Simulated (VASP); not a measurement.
# LaNbF2 (P4/mmm) in VASP: single point with PBE

Aim: the single point of LaNbF2 with PBE.

Everything below comes from runs of VASP 6.6.1. Logs are shortened: lines on timing, memory, paths and dates and some standing lists are left out, and cuts for length are marked.

**1. The cell of the first run**

It takes space group P4/mmm (No. 123, tetragonal). The conventional cell has a = 4.499 Å, b = 4.499 Å, c = 4.418 Å, α = 90.00°, β = 90.00°, γ = 90.00°. La (site symmetry 4/mmm) has 2 F at 2.21 Å within 2.9 Å. Nb (site symmetry 4/mmm) has 2 F at 2.21 Å within 2.9 Å. F (site symmetry 4/mmm) has 2 Nb at 2.21 Å within 2.9 Å. F (site symmetry 4/mmm) has 2 La at 2.21 Å within 2.9 Å.

The cell was generated, and may not be a known phase.

**2. Single point, PBE**

File INCAR:

```
SYSTEM = LaNbF2
PREC     = Accurate       ! precision mode
ENCUT    = 600            ! plane-wave cutoff, eV
EDIFF    = 1E-6           ! SCF threshold, eV
ISMEAR   = 0              ! smearing method
SIGMA    = 0.2            ! smearing width, eV
LREAL    = .FALSE.        ! projectors in reciprocal space
LASPH    = .TRUE.         ! aspherical terms in the spheres
NELM     = 200            ! most SCF steps
ALGO     = Normal         ! electronic algorithm
ISIF     = 2              ! what is computed and relaxed
LWAVE    = .FALSE.        ! write WAVECAR
LCHARG   = .TRUE.         ! write CHGCAR
GGA      = PE             ! functional
LELF     = .TRUE.         ! ELF
LVHAR    = .TRUE.       
NBANDS   = 27             ! bands
GGA_COMPAT= .FALSE.      
LMAXMIX  = 6              ! l up to which the mixer works
```

File KPOINTS:

```
regular mesh
0
G
  5 5 4
  0 0 0
```

File POSCAR:

```
LaNbF2
1.0
    4.4988425005      0.0000000000      0.0000000000
    0.0000000000      4.4988425005      0.0000000000
    0.0000000000      0.0000000000      4.4181737860
La Nb F
1 1 2
Direct
    0.5000000000      0.5000000000      0.0000000000
    0.0000000000      0.0000000000      0.0000000000
    0.0000000000      0.0000000000      0.5000000000
    0.5000000000      0.5000000000      0.5000000000
```

Potentials or basis: VASP PAW PBE potentials, release 64 (La, Nb_sv, F).

The run is started by

```
$ cat potpaw_PBE.64/La/POTCAR potpaw_PBE.64/Nb_sv/POTCAR potpaw_PBE.64/F/POTCAR > POTCAR
$ mpirun -np 1 vasp_std > vasp.out
```

OUTCAR:

```text
SYSTEM = LaNbF2
   PREC = Accurate
   ENCUT = 600
   EDIFF = 1E-6
   ISMEAR = 0
   LREAL = .FALSE.
   LASPH = .TRUE.
   NELM = 200
   ISIF = 2
   GGA = PE

 ion  position               nearest neighbor table
   1  0.500  0.500  0.000-   4 2.21   4 2.21   2 3.18   2 3.18   2 3.18   2 3.18
   2  0.000  0.000  0.000-   3 2.21   3 2.21   1 3.18   1 3.18   1 3.18   1 3.18
   3  0.000  0.000  0.500-   2 2.21   2 2.21
   4  0.500  0.500  0.500-   1 2.21   1 2.21

  LATTYP: Found a simple tetragonal cell.
 ALAT       =     4.4988425005
 C/A-ratio  =     0.9820690068

  Lattice vectors:

 A1 = (   4.4988425005,   0.0000000000,   0.0000000000)
 A2 = (   0.0000000000,   4.4988425005,   0.0000000000)
 A3 = (   0.0000000000,   0.0000000000,   4.4181737860)

Analysis of symmetry for initial positions (statically):
=====================================================================
 Subroutine PRICEL returns:
 Original cell was already a primitive cell.

 Routine SETGRP: Setting up the symmetry group for a
 simple tetragonal supercell.

 Subroutine GETGRP returns: Found 16 space group operations
 (whereof 16 operations were pure point group operations)
 out of a pool of 16 trial point group operations.

The static configuration has the point symmetry D_4h.

Analysis of symmetry for dynamics (positions and initial velocities):
=====================================================================
 Subroutine PRICEL returns:
 Original cell was already a primitive cell.

 Routine SETGRP: Setting up the symmetry group for a
 simple tetragonal supercell.

 Subroutine GETGRP returns: Found 16 space group operations
 (whereof 16 operations were pure point group operations)
 out of a pool of 16 trial point group operations.

The dynamic configuration has the point symmetry D_4h.

 Subroutine INISYM returns: Found 16 space group operations
 (whereof 16 operations are pure point group operations),
 and found     1 'primitive' translations

----------------------------------------------------------------------------------------

                                     Primitive cell

  volume of cell :      89.4220

  direct lattice vectors                    reciprocal lattice vectors
     4.498842501  0.000000000  0.000000000     0.222279397  0.000000000  0.000000000
     0.000000000  4.498842501  0.000000000     0.000000000  0.222279397  0.000000000
     0.000000000  0.000000000  4.418173786     0.000000000  0.000000000  0.226337860

  length of vectors
     4.498842501  4.498842501  4.418173786     0.222279397  0.222279397  0.226337860

  position of ions in fractional coordinates (direct lattice)
     0.500000000  0.500000000  0.000000000
     0.000000000  0.000000000  0.000000000
     0.000000000  0.000000000  0.500000000
     0.500000000  0.500000000  0.500000000

  ion indices of the primitive-cell ions
   primitive index   ion index
                 1           1
                 2           2
                 3           3
                 4           4

----------------------------------------------------------------------------------------

 KPOINTS: regular mesh

Automatic generation of k-mesh.
 Grid dimensions read from file:
 generate k-points for:    5    5    4

 Generating k-lattice:

  Cartesian coordinates                     Fractional coordinates (reciprocal lattice)
     0.044455879  0.000000000  0.000000000     0.200000000  0.000000000  0.000000000
     0.000000000  0.044455879  0.000000000     0.000000000  0.200000000  0.000000000
     0.000000000  0.000000000  0.056584465     0.000000000  0.000000000  0.250000000

  Length of vectors
     0.044455879  0.044455879  0.056584465

  Shift w.r.t. Gamma in fractional coordinates (k-lattice)
     0.000000000  0.000000000  0.000000000

 Subroutine IBZKPT returns following result:
 ===========================================

 Found     18 irreducible k-points:

 Following reciprocal coordinates:
            Coordinates               Weight
  0.000000  0.000000  0.000000      1.000000
  0.200000  0.000000  0.000000      4.000000
  0.400000  0.000000  0.000000      4.000000
  0.200000  0.200000  0.000000      4.000000
  0.400000  0.200000  0.000000      8.000000
  0.400000  0.400000  0.000000      4.000000
[... 10 lines left out ...]
  0.400000  0.200000  0.500000      8.000000
  0.400000  0.400000  0.500000      4.000000
   k-points           NKPTS =     18   k-points in BZ     NKDIM =     18   number of bands    NBANDS=     27
   number of dos      NEDOS =    301   number of ions     NIONS =      4
   total plane-waves  NPLWV =  46656
   dimension x,y,z NGX =    36 NGY =   36 NGZ =   36
   dimension x,y,z NGXF=    72 NGYF=   72 NGZF=   72
   ions per type =               1   1   2
   NGX,Y,Z   is equivalent  to a cutoff of  13.30, 13.30, 13.55 a.u.
   NGXF,Y,Z  is equivalent  to a cutoff of  26.61, 26.61, 27.09 a.u.
 SYSTEM =  LaNbF2
   PREC   = accura    normal or accurate (medium, high low for compatibility)
   ISTART =      0    job   : 0-new  1-cont  2-samecut
   ICHARG =      2    charge: 1-file 2-atom 10-const
   ISPIN  =      1    spin polarized calculation?
   LNONCOLLINEAR =      F non collinear calculations
   LSORBIT =      F    spin-orbit coupling
   LASPH  =      T    aspherical Exc in radial PAW
   ENCUT  =  600.0 eV  44.10 Ry    6.64 a.u.   8.99  8.99  8.82*2*pi/ulx,y,z
   NELM   =    200;   NELMIN=  2; NELMDL= -5     # of ELM steps
   EDIFF  = 0.1E-05   stopping-criterion for ELM
   LREAL  =      F    real-space projection
   EDIFFG = 0.1E-04   stopping-criterion for IOM
   NSW    =      0    number of steps for IOM
   IBRION =     -1    ionic relax: 0-MD 1-quasi-New 2-CG
   NFREE  =      0    steps in history (QN), initial steepest desc. (CG)
   ISIF   =      2    stress and relaxation
   ISYM   =      2    0-nonsym 1-usesym 2-fastsym
   POTIM  = 0.5000    time-step for ionic-motion
   TEBEG  =    0.0;   TEEND  =   0.0 temperature during run
   PSTRESS=    0.0 pullay stress
   NELECT =      38.0000    total number of electrons
   NUPDOWN=      -1.0000    fix difference up-down
   EMIN   =  10.00;   EMAX   =-10.00  energy-range for DOS
   EFERMI =   0.00;   METHOD = LEGACY
   ISMEAR =     0;   SIGMA  =   0.20  broadening in eV -4-tet -1-fermi 0-gaus
   EFERMI_NEDOS =   21; number of points for ismear=-14 and -15
   IALGO  =     38    algorithm
   IMIX   =      4    mixing-type and parameters
     AMIX     =   0.40;   BMIX     =  1.00
     AMIX_MAG =   1.60;   BMIX_MAG =  1.00
  volume/ion in A,a.u.               =      22.36       150.86
  Fermi-wavevector in a.u.,A,eV,Ry     =   1.230801  2.325877 20.611079  1.514872
  Thomas-Fermi vector in A             =   2.365636
   LORBIT       =      0    0 simple, 1 ext, 2 COOP (PROOUT), +10 PAW based schemes
   GGA     = PE    functional components
   LHFCALC =     F    Hartree Fock is set to
   AEXX    =    0.0000 exact exchange contribution
   IVDW    =     0    specifies the selected vdW correction
   LEPSILON=     F    determine dielectric tensor
   LRPA    =     F    only Hartree local field effects (RPA)
 non-spin polarized calculation
 Gauss-broadening in eV      SIGMA  =   0.20
  energy-cutoff  :      600.00
  volume of cell :       89.42
 maximum number of plane-waves:      3008
 NGX is ok and might be reduce to    36

 number of electron      38.0000005 magnetization

 Free energy of the ion-electron system (eV)
  ---------------------------------------------------
  ext. energy  EPLUGINS =         0.00000000
  ---------------------------------------------------
  free energy    TOTEN  =       -24.55090427 eV

  energy without entropy =      -24.45006754  energy(sigma->0) =      -24.50048591

 E-fermi :   5.5942     XC(G=0):  -9.2352

 val. band max:        5.5913872193   @ k =   0.4000   0.0000   0.0000
 cond. band min:       5.6064538581   @ k =   0.4000   0.0000   0.2500
 fundamental gap:      0.0150666387
 Fermi energy:         5.5942295686

 k-point     1 :       0.0000    0.0000    0.0000
  band No.  band energies     occupation
      1     -49.8202      2.00000
      2     -26.7610      2.00000
      3     -26.2753      2.00000
      4     -25.7129      2.00000
      5     -25.7129      2.00000
      6     -19.5756      2.00000
[... 19 lines left out ...]
     26       8.3029      0.00000
     27       8.5857      0.00000

 k-point     2 :       0.2000    0.0000    0.0000
  band No.  band energies     occupation
      1     -49.8201      2.00000
      2     -26.7759      2.00000
      3     -26.2751      2.00000
      4     -25.7120      2.00000
      5     -25.6945      2.00000
      6     -19.5711      2.00000
[... 19 lines left out ...]
     26       8.3469      0.00000
     27       8.4581      0.00000

 k-point     3 :       0.4000    0.0000    0.0000
  band No.  band energies     occupation
      1     -49.8200      2.00000
      2     -26.7990      2.00000
      3     -26.2748      2.00000
      4     -25.7104      2.00000
      5     -25.6657      2.00000
      6     -19.5637      2.00000
[... 19 lines left out ...]
     26       8.3502      0.00000
     27       8.5498      0.00000

 k-point     4 :       0.2000    0.2000    0.0000
  band No.  band energies     occupation
      1     -49.8201      2.00000
      2     -26.7789      2.00000
      3     -26.2749      2.00000
      4     -25.7158      2.00000
      5     -25.6868      2.00000
      6     -19.5679      2.00000
[... 19 lines left out ...]
     26       8.3339      0.00000
     27       8.4156      0.00000

 k-point     5 :       0.4000    0.2000    0.0000
  band No.  band energies     occupation
      1     -49.8199      2.00000
      2     -26.7838      2.00000
      3     -26.2746      2.00000
      4     -25.7148      2.00000
      5     -25.6814      2.00000
      6     -19.5626      2.00000
[... 19 lines left out ...]
     26       8.3584      0.00000
     27       8.4673      0.00000

 k-point     6 :       0.4000    0.4000    0.0000
  band No.  band energies     occupation
      1     -49.8198      2.00000
      2     -26.7582      2.00000
      3     -26.2744      2.00000
      4     -25.7206      2.00000
      5     -25.7092      2.00000
      6     -19.5607      2.00000
[... 264 lines left out ...]
      1     -49.8191      2.00000
      2     -26.6888      2.00000
      3     -26.4013      2.00000
      4     -25.7090      2.00000
      5     -25.6577      2.00000
      6     -19.9389      2.00000
[... 19 lines left out ...]
     26       8.3755      0.00000
     27       8.4033      0.00000

 k-point    16 :       0.2000    0.2000    0.5000
  band No.  band energies     occupation
      1     -49.8192      2.00000
      2     -26.6657      2.00000
      3     -26.4015      2.00000
      4     -25.7143      2.00000
      5     -25.6819      2.00000
      6     -19.9412      2.00000
[... 19 lines left out ...]
     26       8.3670      0.00000
     27       8.3756      0.00000

 k-point    17 :       0.4000    0.2000    0.5000
  band No.  band energies     occupation
      1     -49.8190      2.00000
      2     -26.6719      2.00000
      3     -26.4011      2.00000
      4     -25.7133      2.00000
      5     -25.6753      2.00000
      6     -19.9378      2.00000
[... 19 lines left out ...]
     26       8.3888      0.00000
     27       8.4510      0.00000

 k-point    18 :       0.4000    0.4000    0.5000
  band No.  band energies     occupation
      1     -49.8189      2.00000
      2     -26.6432      2.00000
      3     -26.4007      2.00000
      4     -25.7191      2.00000
      5     -25.7063      2.00000
      6     -19.9359      2.00000
[... 19 lines left out ...]
     26       8.3483      0.00000
     27       8.4221      0.00000

------------------------ aborting loop because EDIFF is reached ----------------------------------------

  FORCE on cell =-STRESS in cart. coord.  units (eV):
  Direction    XX          YY          ZZ          XY          YZ          ZX
  --------------------------------------------------------------------------------------
  -------------------------------------------------------------------------------------
  Total        0.3506810      0.3506810     -0.2201269      0.0000000     -0.0000000     -0.0000000
  in kB        6.2831638      6.2831638     -3.9440226      0.0000000     -0.0000000     -0.0000000
  external PRESSURE =       2.8741017 kB  Pullay stress =       0.0000000 kB

 VOLUME and BASIS-vectors are now :
 -----------------------------------------------------------------------------
  energy-cutoff  :      600.00
  volume of cell :       89.42
      direct lattice vectors                 reciprocal lattice vectors
     4.498842501  0.000000000  0.000000000     0.222279397  0.000000000  0.000000000
     0.000000000  4.498842501  0.000000000     0.000000000  0.222279397  0.000000000
     0.000000000  0.000000000  4.418173786     0.000000000  0.000000000  0.226337860

 POSITION                                       TOTAL-FORCE (eV/Angst)
 -----------------------------------------------------------------------------------
      2.24942      2.24942      0.00000         0.000000      0.000000      0.000000
      0.00000      0.00000      0.00000         0.000000      0.000000      0.000000
      0.00000      0.00000      2.20909         0.000000      0.000000      0.000000
      2.24942      2.24942      2.20909         0.000000      0.000000      0.000000
 -----------------------------------------------------------------------------------
    total drift:                                0.000000      0.000000      0.000000

  FREE ENERGIE OF THE ION-ELECTRON SYSTEM (eV)
  ---------------------------------------------------
  free  energy   TOTEN  =       -24.5509042671 eV

  energy  without entropy=      -24.4500675440  energy(sigma->0) =      -24.50048591
```

It took 63 s on 1 thread of Intel Xeon 8481C, shared host; peak memory 0.25 GiB.

What came out:

```yaml
Free_energy: -24.5509 eV
Pressure: 0.3 GPa
Band_gap_on_the_k_mesh: zero (bands 19 and 20 overlap by 0.82 eV)
```

Stress tensor (GPa, compression positive):
```
 0.63  0.00  0.00
 0.00  0.63  0.00
 0.00  0.00 -0.39
```

Levels at points of the mesh, in eV from the Fermi level:
```
           k point  band 15  band 16  band 17  band 18  band 19  band 20  band 21  band 22  band 23  band 24
(0.00, 0.00, 0.00)    -5.83    -4.94    -2.82    -2.12    -1.33    -0.04    -0.04     1.67     2.59     2.59
(0.00, 0.00, 0.50)    -6.03    -6.03    -2.40    -1.95    -1.27     0.80     0.80     1.75     2.47     2.58
```

Caveat: spin-orbit coupling is left out, which moves the levels of the heavy elements.
